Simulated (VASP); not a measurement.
Input of a VASP 6.6.1 run:

The input INCAR:

```
PREC     = Accurate       # precision mode
ENCUT    = 520            # plane-wave cutoff, eV
EDIFF    = 1E-8           # SCF threshold, eV
ISMEAR   = -1             # smearing method
SIGMA    = 0.03           # smearing width, eV
LREAL    = False          # projectors in reciprocal space
LASPH    = True           # aspherical terms in the spheres
NELM     = 100            # most SCF steps
ALGO     = Normal         # electronic algorithm
ISIF     = 2              # what is computed and relaxed
LWAVE    = False          # write WAVECAR
LCHARG   = False          # write CHGCAR
GGA      = PE             # functional
LEFG     = True         
NBANDS   = 13             # bands
```

The input KPOINTS:

```
regular mesh
0
Gamma
  12 12 12
```

Contents of POSCAR:

```
Mo
1.0
    2.6048782310      0.0000000000      0.0000000000
    0.0000000000      2.6048782310      0.0000000000
    0.0000000000      0.0000000000      2.6048782310
Mo
1
Direct
    0.0000000000      0.0000000000      0.0000000000
```

Potentials or basis: VASP PAW PBE potentials, release 64 (Mo_sv).

Command:

```bash
$ cat potpaw_PBE.64/Mo_sv/POTCAR > POTCAR
$ mpirun -np 1 vasp_std > vasp.out
```

Problem. What does it give for the band gap on the k mesh?

Solution. Zero (band 7 reaches 11.95 eV, above the bottom of band 8 at 9.81 eV).

Problem. Estimate the pressure.

Solution. 0.4 GPa.

Caveat: without QUAD_EFG the Cq values of the log hold for a quadrupole moment of 1 mb, not for the nuclei.

Timing: the VASP run behind this took 24 s of wall time on one MPI rank of Intel Xeon 8259CL. The host was shared with other jobs, which can slow a run.
